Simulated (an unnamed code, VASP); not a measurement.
**GaAs in VASP and in the unnamed code**

```xyz
2
Lattice="-0.0141 2.8220 2.8220 2.8220 -0.0141 2.8220 2.8220 2.8220 -0.0141" Properties=species:S:1:pos:R:3 pbc="T T T"
Ga    0.0020    0.0020    0.0020
As    4.2204    4.2204    4.2204
```

Change from the starting cell: equal xy, yz and zx engineering shears of -0.5 %.

Alike in both runs: functional PBEsol; k mesh 8 × 8 × 8; occupations fermi-dirac, width 0.01 eV; non-collinear spin, spin-orbit coupling.

The unnamed code relaxed the structure, and its values are those at the end. VASP's run is a single point on that final structure, the one shown.

|  | VASP | unnamed code |
| --- | --- | --- |
| version | VASP 6.6.1 | unnamed code |
| potentials or method | VASP PAW PBE potentials, release 64 (Ga_d, As), cutoff 520 eV | all-electron LAPW |

|  | VASP | unnamed code | unnamed code less VASP |
| --- | --- | --- | --- |
| pressure (GPa) | 0.2 | 0.0 | -0.14 |

VASP's potentials were made for PBE, not for PBEsol. The unnamed code ran all-electron here, and VASP with PAW potentials.

Cost of the runs:

|  | VASP | unnamed code |
| --- | --- | --- |
| wall time | not given | 9.9 min |
| run on | 1 core | 1 thread |
| processor | Intel Xeon 8259CL | Arm Neoverse V1 |
| launch command | `mpirun -np 1 vasp_ncl > vasp.out` | `dft run input.yaml --threads 1 --pin off --max-ram 3072MiB --backend cpu --events-out ev --progress --plain --runs-dir out` |

Each time is that of a single run on a shared host, so it is rough. The unnamed code's time covers its whole relaxation, of 3 steps. The unnamed code was a development build. These times show the scale of the cost.
